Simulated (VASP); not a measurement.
The system is GaSb.

```
Ga Sb
1.0
     0.00000    3.05900    3.05900
     3.05900    0.00000    3.05900
     3.05900    3.05900    0.00000
Ga Sb
1 1
Cartesian
  0.0000 0.0000 0.0000
  4.5885 4.5885 4.5885
```

- Program: VASP 6.6.1
- Task: relaxation of cell and atoms
- Functional: LDA
- Potentials or basis: VASP PAW LDA potentials, release 64 (Ga_d, Sb)
- Cutoff: 600 eV
- k mesh: 14 × 14 × 14
- Occupations: fermi-dirac, width 0.1 eV
- Spin: no spin polarisation

At the start: pressure -1.6 GPa; volume 28.62 Å³/atom.

Problem. How do energy, volume and symmetry change on relaxing?

Solution. Over 3 steps the energy falls by 4.3 meV/atom and the volume is 27.77 Å³/atom (-3.0 %); space group F-43m (No. 216, to 0.1 Å) before and after.

Step by step:
```
step  energy change (eV)  largest force (eV/Å)  pressure (GPa)  volume (Å³)
   1              0.0000                0.0000           -1.59        57.25
   2             -0.0075                0.0000            0.63        54.93
   3             -0.0087                0.0000            0.00        55.54
```

Final structure:
```
Ga Sb
1.0
     0.00000    3.02824    3.02824
     3.02824    0.00000    3.02824
     3.02824    3.02824    0.00000
Ga Sb
1 1
Direct
  0.00000 0.00000 0.00000
  0.75000 0.75000 0.75000
```

Cost: the LDA cell relaxation behind this (2 atoms in its input) took 95 s (wall time) on one MPI rank of Intel Xeon Platinum 8559C (Emerald Rapids). The command was `mpirun -np 1 vasp_std > vasp.out`. The host was shared with other jobs, which can slow a run.
